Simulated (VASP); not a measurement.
# Cs (I4/mmm) in VASP: a series of runs

The runs below take Cs through single point, relaxation of cell and atoms, with r2SCAN.

Everything below comes from runs of VASP 6.6.1. Logs are shortened: lines on timing, memory, paths and dates and some standing lists are left out, and cuts for length are marked.

**1. The cell of the first run**

Symmetry: I4/mmm, No. 139, tetragonal system. The conventional cell has a = 4.869 Å, b = 4.869 Å, c = 4.016 Å, α = 90.00°, β = 90.00°, γ = 90.00°. Within 5.2 Å of Cs (site symmetry 4/mmm) lie 14 Cs at 3.99 to 4.87 Å.

**2. Single point, r2SCAN, non-collinear spin, zero start, spin-orbit coupling**

POSCAR reads:

```
Cs
1.0
   -2.4343360000      2.4343360000      2.0082500000
    2.4343360000     -2.4343360000      2.0082500000
    2.4343360000      2.4343360000     -2.0082500000
Cs
1
Direct
    0.0000000000      0.0000000000      0.0000000000
```

INCAR.step1 reads:

```
PREC = Accurate ; ENCUT = 550
ISMEAR = -1 ; SIGMA = 0.1
LREAL = False ; LASPH = True
NELM = 200 ; MAGMOM = 0 0 0
LSORBIT = True ; GGA_COMPAT = False
NBANDS = 20 ; GGA = PE
ALGO = Normal ; EDIFF = 1E-5
LWAVE = True ; LCHARG = False
```

INCAR.step2 reads:

```
PREC = Accurate ; ENCUT = 550
EDIFF = 1E-6 ; ISMEAR = -1
SIGMA = 0.1 ; LREAL = False
LASPH = True ; NELM = 200
ALGO = Normal ; ISIF = 2
LWAVE = False ; LCHARG = False
MAGMOM = 0 0 0 ; LORBIT = 11
LSORBIT = True ; GGA_COMPAT = False
LORBMOM = True ; METAGGA = R2SCAN
LMIXTAU = True ; NBANDS = 20
ISTART = 1
```

KPOINTS reads:

```
regular mesh
0
Gamma
  6 6 6
```

Potentials or basis: VASP PAW PBE potentials, release 64 (Cs_sv).

Run with:

```
cat potpaw_PBE.64/Cs_sv/POTCAR > POTCAR
cp INCAR.step1 INCAR
mpirun -np 1 vasp_ncl > vasp.out
cp INCAR.step2 INCAR
mpirun -np 1 vasp_ncl > vasp.out
```

OUTCAR:

```text
PREC = Accurate
   ENCUT = 550
   EDIFF = 1E-6
   ISMEAR = -1
   LREAL = False
   LASPH = True
   NELM = 200
   ISIF = 2
   LORBIT = 11
   LSORBIT = True
   METAGGA = R2SCAN
   ISTART = 1

 ion  position               nearest neighbor table
   1  0.000  0.000  0.000-

  LATTYP: Found a body centered tetragonal cell.
 ALAT       =     4.8686720000
 C/A-ratio  =     0.8249682870

  Lattice vectors:

 A1 = (  -2.4343360000,   2.4343360000,   2.0082500000)
 A2 = (   2.4343360000,  -2.4343360000,   2.0082500000)
 A3 = (   2.4343360000,   2.4343360000,  -2.0082500000)

Analysis of symmetry for initial positions (statically):
=====================================================================
 Subroutine PRICEL returns:
 Original cell was already a primitive cell.

 Routine SETGRP: Setting up the symmetry group for a
 body centered tetragonal supercell.

 Subroutine GETGRP returns: Found 16 space group operations
 (whereof 16 operations were pure point group operations)
 out of a pool of 16 trial point group operations.

The static configuration has the point symmetry D_4h.

Analysis of symmetry for dynamics (positions and initial velocities):
=====================================================================
 Subroutine PRICEL returns:
 Original cell was already a primitive cell.

 Routine SETGRP: Setting up the symmetry group for a
 body centered tetragonal supercell.

 Subroutine GETGRP returns: Found 16 space group operations
 (whereof 16 operations were pure point group operations)
 out of a pool of 16 trial point group operations.

The dynamic configuration has the point symmetry D_4h.

Analysis of structural, dynamic, and magnetic symmetry:
=====================================================================
 Subroutine PRICEL returns:
 Original cell was already a primitive cell.

 Routine SETGRP: Setting up the symmetry group for a
 body centered tetragonal supercell.

 Subroutine GETGRP returns: Found 16 space group operations
 (whereof 16 operations were pure point group operations)
 out of a pool of 16 trial point group operations.

The overall configuration has the point symmetry D_4h.

 Subroutine INISYM returns: Found 16 space group operations
 (whereof 16 operations are pure point group operations),
 and found     1 'primitive' translations

----------------------------------------------------------------------------------------

                                     Primitive cell

  volume of cell :      47.6035

  direct lattice vectors                    reciprocal lattice vectors
    -2.434336000  2.434336000  2.008250000     0.000000000  0.205394818  0.248972986
     2.434336000 -2.434336000  2.008250000     0.205394818  0.000000000  0.248972986
     2.434336000  2.434336000 -2.008250000     0.205394818  0.205394818  0.000000000

  length of vectors
     3.985605548  3.985605548  3.985605548     0.322760870  0.322760870  0.290472137

  position of ions in fractional coordinates (direct lattice)
     0.000000000  0.000000000  0.000000000

  ion indices of the primitive-cell ions
   primitive index   ion index
                 1           1

----------------------------------------------------------------------------------------

 KPOINTS: regular mesh

Automatic generation of k-mesh.
 Grid dimensions read from file:
 generate k-points for:    6    6    6

 Generating k-lattice:

  Cartesian coordinates                     Fractional coordinates (reciprocal lattice)
     0.000000000  0.034232470  0.041495498     0.166666667 -0.000000000  0.000000000
     0.034232470  0.000000000  0.041495498    -0.000000000  0.166666667  0.000000000
     0.034232470  0.034232470  0.000000000     0.000000000  0.000000000  0.166666667

  Length of vectors
     0.053793478  0.053793478  0.048412023

  Shift w.r.t. Gamma in fractional coordinates (k-lattice)
     0.000000000  0.000000000  0.000000000

 Subroutine IBZKPT returns following result:
 ===========================================

 Found     30 irreducible k-points:

 Following reciprocal coordinates:
            Coordinates               Weight
  0.000000  0.000000  0.000000      1.000000
  0.166667  0.000000  0.000000      8.000000
  0.333333  0.000000 -0.000000      8.000000
  0.500000 -0.000000  0.000000      4.000000
  0.166667  0.166667 -0.000000      8.000000
  0.333333  0.166667  0.000000     16.000000
[... 16 lines left out ...]
 -0.333333 -0.333333  0.166667      8.000000
 -0.166667 -0.333333  0.166667      8.000000
 [... further k-points ...]
   k-points           NKPTS =     30   k-points in BZ     NKDIM =     30   number of bands    NBANDS=     20
   number of dos      NEDOS =    301   number of ions     NIONS =      1
   total plane-waves  NPLWV =  27000
   dimension x,y,z NGX =    30 NGY =   30 NGZ =   30
   dimension x,y,z NGXF=    60 NGYF=   60 NGZF=   60
   ions per type =               1
   NGX,Y,Z   is equivalent  to a cutoff of  12.51, 12.51, 12.51 a.u.
   NGXF,Y,Z  is equivalent  to a cutoff of  25.03, 25.03, 25.03 a.u.
 SYSTEM =  unknown system
   PREC   = accura    normal or accurate (medium, high low for compatibility)
   ISTART =      1    job   : 0-new  1-cont  2-samecut
   ICHARG =      0    charge: 1-file 2-atom 10-const
   ISPIN  =      1    spin polarized calculation?
   LNONCOLLINEAR =      T non collinear calculations
   LSORBIT =      T    spin-orbit coupling
   LASPH  =      T    aspherical Exc in radial PAW
   ENCUT  =  550.0 eV  40.42 Ry    6.36 a.u.   7.62  7.62  7.62*2*pi/ulx,y,z
   NELM   =    200;   NELMIN=  2; NELMDL=  0     # of ELM steps
   EDIFF  = 0.1E-05   stopping-criterion for ELM
   LREAL  =      F    real-space projection
   EDIFFG = 0.1E-04   stopping-criterion for IOM
   NSW    =      0    number of steps for IOM
   IBRION =     -1    ionic relax: 0-MD 1-quasi-New 2-CG
   NFREE  =      0    steps in history (QN), initial steepest desc. (CG)
   ISIF   =      2    stress and relaxation
   ISYM   =      2    0-nonsym 1-usesym 2-fastsym
   POTIM  = 0.5000    time-step for ionic-motion
   TEBEG  =    0.0;   TEEND  =   0.0 temperature during run
   PSTRESS=    0.0 pullay stress
   NELECT =       9.0000    total number of electrons
   NUPDOWN=      -1.0000    fix difference up-down
   EMIN   =  10.00;   EMAX   =-10.00  energy-range for DOS
   EFERMI =   0.00;   METHOD = LEGACY
   ISMEAR =    -1;   SIGMA  =   0.10  broadening in eV -4-tet -1-fermi 0-gaus
   EFERMI_NEDOS =   21; number of points for ismear=-14 and -15
   IALGO  =     38    algorithm
   IMIX   =      4    mixing-type and parameters
     AMIX     =   0.40;   BMIX     =  1.00
     AMIX_MAG =   1.60;   BMIX_MAG =  1.00
  volume/ion in A,a.u.               =      47.60       321.24
  Fermi-wavevector in a.u.,A,eV,Ry     =   0.939599  1.775585 12.011863  0.882847
  Thomas-Fermi vector in A             =   2.066928
   LORBIT       =     11    0 simple, 1 ext, 2 COOP (PROOUT), +10 PAW based schemes
   METAGGA = R2SCAN    functional components
   LHFCALC =     F    Hartree Fock is set to
   AEXX    =    0.0000 exact exchange contribution
   IVDW    =     0    specifies the selected vdW correction
   LEPSILON=     F    determine dielectric tensor
   LRPA    =     F    only Hartree local field effects (RPA)
  energy-cutoff  :      550.00
  volume of cell :       47.60
 maximum number of plane-waves:      2844
   NGX = 15   NGY = 15   NGZ = 15

 number of electron       9.0000002 magnetization       0.0000000      0.0000000      0.0000000

 number of electron       9.0000002 magnetization       0.0000000      0.0000000     -0.0000000

 number of electron       9.0000002 magnetization       0.0000000     -0.0000000     -0.0000000

 Free energy of the ion-electron system (eV)
  ---------------------------------------------------
  ext. energy  EPLUGINS =         0.00000000
  ---------------------------------------------------
  free energy    TOTEN  =       -24.43526270 eV

  energy without entropy =      -24.38182544  energy(sigma->0) =      -24.40854407

 E-fermi :   4.0193     XC(G=0):  -8.5961

 val. band max:        3.9537763371   @ k =   0.5000   0.1667   0.0000
 cond. band min:       4.0401177845   @ k =   0.5000   0.5000   0.3333
 fundamental gap:      0.0863414474
 Fermi energy:         4.0193065798

 k-point     1 :       0.0000    0.0000    0.0000
  band No.  band energies     occupation
      1     -21.0219      1.00000
      2     -21.0219      1.00000
      3      -7.7190      1.00000
      4      -7.7190      1.00000
      5      -6.0603      1.00000
      6      -6.0603      1.00000
[... 12 lines left out ...]
     19      10.2210      0.00000
     20      10.2210      0.00000

 k-point     2 :       0.1667    0.0000    0.0000
  band No.  band energies     occupation
      1     -20.9443      1.00000
      2     -20.9443      1.00000
      3      -7.9406      1.00000
      4      -7.9406      1.00000
      5      -6.4241      1.00000
      6      -6.4241      1.00000
[... 12 lines left out ...]
     19       9.3384      0.00000
     20       9.3384      0.00000
[... 465 lines left out ...]
      3      -8.6476      1.00000
      4      -8.6476      1.00000
      5      -7.3401      1.00000
      6      -7.3401      1.00000
[... 12 lines left out ...]
     19      12.4522      0.00000
     20      12.4522      0.00000

 k-point    24 :      -0.1667   -0.3333    0.1667
  band No.  band energies     occupation
      1     -20.7085      1.00000
      2     -20.7085      1.00000
      3      -8.5845      1.00000
      4      -8.5845      1.00000
      5      -7.1423      1.00000
      6      -7.1423      1.00000
[... 12 lines left out ...]
     19      12.6049      0.00000
     20      12.6049      0.00000

 [... further k-points ...]

------------------------ aborting loop because EDIFF is reached ----------------------------------------

  FORCE on cell =-STRESS in cart. coord.  units (eV):
  Direction    XX          YY          ZZ          XY          YZ          ZX
  --------------------------------------------------------------------------------------
  -------------------------------------------------------------------------------------
  Total        1.6181691      1.6181691      1.4551919      0.0000000     -0.0000000      0.0000000
  in kB       54.4622627     54.4622627     48.9769848      0.0000000     -0.0000000      0.0000000
  external PRESSURE =      52.6338367 kB  Pullay stress =       0.0000000 kB

 VOLUME and BASIS-vectors are now :
 -----------------------------------------------------------------------------
  energy-cutoff  :      550.00
  volume of cell :       47.60
      direct lattice vectors                 reciprocal lattice vectors
    -2.434336000  2.434336000  2.008250000     0.000000000  0.205394818  0.248972986
     2.434336000 -2.434336000  2.008250000     0.205394818  0.000000000  0.248972986
     2.434336000  2.434336000 -2.008250000     0.205394818  0.205394818  0.000000000

 POSITION                                       TOTAL-FORCE (eV/Angst)
 -----------------------------------------------------------------------------------
      0.00000      0.00000      0.00000         0.000000      0.000000     -0.000000
 -----------------------------------------------------------------------------------
    total drift:                                0.000000      0.000000      0.000000

  FREE ENERGIE OF THE ION-ELECTRON SYSTEM (eV)
  ---------------------------------------------------
  free  energy   TOTEN  =       -24.4352626988 eV

  energy  without entropy=      -24.3818254384  energy(sigma->0) =      -24.40854407

 orbital moment (x)

 # of ion     p       d       tot
 ----------------------------------------
  1         0.000   0.000   0.000
 ----------------------------------------
            0.000   0.000   0.000

 orbital moment (y)

 # of ion     p       d       tot
 ----------------------------------------
  1        -0.000  -0.000  -0.000
 ----------------------------------------
           -0.000  -0.000  -0.000

 orbital moment (z)

 # of ion     p       d       tot
 ----------------------------------------
  1         0.000  -0.000  -0.000
 ----------------------------------------
            0.000  -0.000  -0.000

 Spin-Orbit-Coupling matrix elements

 Ion:    1  E_soc:     -0.3169356
 l=   1
     0.0000000    -0.0527139    -0.0528817
    -0.0527139     0.0000000    -0.0527139
    -0.0528817    -0.0527139     0.0000000
 l=   2
     0.0000000    -0.0000003     0.0000000    -0.0000003    -0.0000463
    -0.0000003     0.0000000    -0.0000323    -0.0000045    -0.0000212
     0.0000000    -0.0000323     0.0000000    -0.0000323     0.0000000
    -0.0000003    -0.0000045    -0.0000323     0.0000000    -0.0000212
    -0.0000463    -0.0000212     0.0000000    -0.0000212     0.0000000
 l=   3
     0.0000000     0.0000000     0.0000000     0.0000000     0.0000000     0.0000000     0.0000000
     0.0000000     0.0000000     0.0000000     0.0000000     0.0000000     0.0000000     0.0000000
     0.0000000     0.0000000     0.0000000     0.0000000     0.0000000     0.0000000     0.0000000
     0.0000000     0.0000000     0.0000000     0.0000000     0.0000000     0.0000000     0.0000000
     0.0000000     0.0000000     0.0000000     0.0000000     0.0000000     0.0000000     0.0000000
     0.0000000     0.0000000     0.0000000     0.0000000     0.0000000     0.0000000     0.0000000
     0.0000000     0.0000000     0.0000000     0.0000000     0.0000000     0.0000000     0.0000000

 total charge

# of ion       s       p       d       tot
------------------------------------------
    1        1.886   4.617   0.112   6.614

 magnetization (x)

# of ion       s       p       d       tot
------------------------------------------
    1        0.000   0.000  -0.000  -0.000

 magnetization (y)

# of ion       s       p       d       tot
------------------------------------------
    1        0.000   0.000  -0.000  -0.000

 magnetization (z)

# of ion       s       p       d       tot
------------------------------------------
    1       -0.000   0.000  -0.000  -0.000
```

Run time: 9.6 min. Hardware: 1 thread of Intel Xeon 8259CL, shared host; peak memory 0.34 GiB.

Results:

```
Free energy                                           : -24.4353 eV
Pressure                                              : 5.3 GPa
Net moment                                            : 0.00 μB per cell
Valence electrons inside the program's atomic spheres : Cs 6.61
```

Stress tensor (GPa, compression positive):
```
5.45 0.00 0.00
0.00 5.45 0.00
0.00 0.00 4.90
```

Moments on the atoms (μB; x, y, z):
```
Cs  0.00 0.00 0.00
```

Caveat: the cell stands under pressure; the PAW data sets were made with another functional, which shifts forces and pressure a little.

**3. Relaxation of cell and atoms, r2SCAN**

POSCAR is that of step 2.

INCAR.step1 reads:

```
SYSTEM = Cs
ALGO = Normal
EDIFF = 1E-4
ENCUT = 600
GGA = PE
ISMEAR = -1
LASPH = .TRUE.
LCHARG = .FALSE.
LREAL = .FALSE.
LWAVE = .TRUE.
NELM = 80
PREC = Accurate
SIGMA = 0.1
```

INCAR.step2 reads:

```
SYSTEM = Cs
ALGO = Normal
EDIFF = 1E-6
EDIFFG = -0.01
ENCUT = 600
IBRION = 2
ISIF = 3
ISMEAR = -1
ISTART = 1
LASPH = .TRUE.
LCHARG = .FALSE.
LMIXTAU = .TRUE.
LREAL = .FALSE.
LWAVE = .FALSE.
METAGGA = R2SCAN
NELM = 80
NSW = 100
PREC = Accurate
SIGMA = 0.1
```

KPOINTS reads:

```
k-points
0
G
  11 11 11
  0 0 0
```

Potentials or basis: VASP PAW PBE potentials, release 64 (Cs_sv).

Run with:

```
cat potpaw_PBE.64/Cs_sv/POTCAR > POTCAR
cp INCAR.step1 INCAR
mpirun -np 1 vasp_std > vasp.out
cp INCAR.step2 INCAR
mpirun -np 1 vasp_std > vasp.out
```

Run time: 40 min. Hardware: 1 thread of Oxide Virtual Turin-like, shared host; peak memory 0.2 GiB.

Results (log left out):

- Free energy: -25.0248 eV
- Relaxed volume: 120.93 Å³/atom
- Relaxed cell: a = 5.397 Å, b = 5.397 Å, c = 5.397 Å, α = 108.60°, β = 108.60°, γ = 111.23°
- Space group after relaxing (to 0.1 Å): I4/mmm (No. 139)
- Energy gained by relaxing: 747.7 meV/atom
- Ionic steps: 10
- Pressure after relaxing: 0.0 GPa
- Band gap on the k mesh: zero (an odd number of electrons rules out a gap without spin polarisation)

The path:
```
step  energy change (eV)  largest force (eV/Å)  pressure (GPa)  volume (Å³)
   1              0.0000                0.0000            5.21        47.60
   2             -0.3017                0.0000            3.31        59.07
   3             -0.7188                0.0000            0.37       104.20
   4             -0.7359                0.0000            0.07       117.55
   5             -0.7367                0.0000            0.00       121.54
   6             -0.7389                0.0000            0.00       121.84
   7             -0.7438                0.0000           -0.02       122.57
   8             -0.7473                0.0000           -0.04       123.40
   9             -0.7474                0.0000           -0.04       123.43
  10             -0.7477                0.0000            0.00       120.93
```

Final structure:
```yaml
crystal:
  lattice:
    - [-3.14943, 3.14943, 3.04783]
    - [3.14943, -3.14943, 3.04783]
    - [3.14943, 3.14943, -3.04783]
  atoms:
    - { symbol: Cs, position: [0.00000, 0.00000, 0.00000] }
```

Levels at points of the mesh, in eV from the Fermi level:
```csv
k point,band 2,band 3,band 4,band 5,band 6,band 7,band 8
"(0.00, 0.00, 0.00)",-11.20,-11.20,-11.20,-1.73,2.69,2.83,2.83
```

Caveat: the volume moved by over 15 % at a fixed basis, so the end points are rough; the PAW data sets were made with another functional, which shifts forces and pressure a little; spin-orbit coupling is left out, which moves the levels of the heavy elements.
